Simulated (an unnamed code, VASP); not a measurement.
## Two plane-wave programs on Cd3SeS2

```
Cd Se S
1.0
    -2.12758    2.12758    9.01573
     2.12758   -2.12758    9.01573
     2.12758    2.12758   -9.01573
Cd Se S
3 1 2
Cartesian
  0.0000 0.0000 15.1262
  0.0000 0.0000 9.0157
  0.0000 0.0000 2.9053
  0.0000 2.1276 4.5079
  2.1276 0.0000 7.5651
  2.1276 0.0000 1.4506
```

Alike in both runs: functional PBE; k mesh 10 × 10 × 10; occupations gaussian, width 0.02 eV; no spin polarisation.

The unnamed code relaxed the structure, and its values are those at the end. VASP's run is a single point on that final structure, the one shown.

|  | VASP | unnamed code |
| --- | --- | --- |
| version | VASP 6.6.1 | unnamed code |
| potentials or method | VASP PAW PBE potentials, release 64 (Cd, Se, S) | scalar-relativistic, plane waves, PAW |
| plane-wave cutoff (eV) | 520 | 420 |
| valence electrons in the cell | 54 | 88 |

```tsv
	VASP	unnamed code	unnamed code less VASP
gap on the k mesh at the Fermi level (eV)	0.80	0.80	0.000
least direct gap on the mesh (eV)	0.80	0.80	0.000
pressure (GPa)	0.3	0.0	-0.28
```

VASP's potentials hold 54 valence electrons a cell and the unnamed code's 88, so a difference there can come from the potentials and not from the codes.

Cost of the runs:

|  | unnamed code | VASP |
| --- | --- | --- |
| wall time | 162 s | not given |
| run on | 1 thread | 1 core |
| processor | Intel Xeon Gold 6455B (Sapphire Rapids) | Intel Xeon 8259CL |
| launch command | `dft run input.yaml --threads 1 --pin off --max-ram 2560MiB --backend cpu --events-out ev --progress --plain --runs-dir out` | `mpirun -np 1 vasp_std > vasp.out` |

Each run was timed once on a host shared with other jobs, which can slow it. The unnamed code's time covers its whole relaxation, of 4 steps. The unnamed code was a development build.
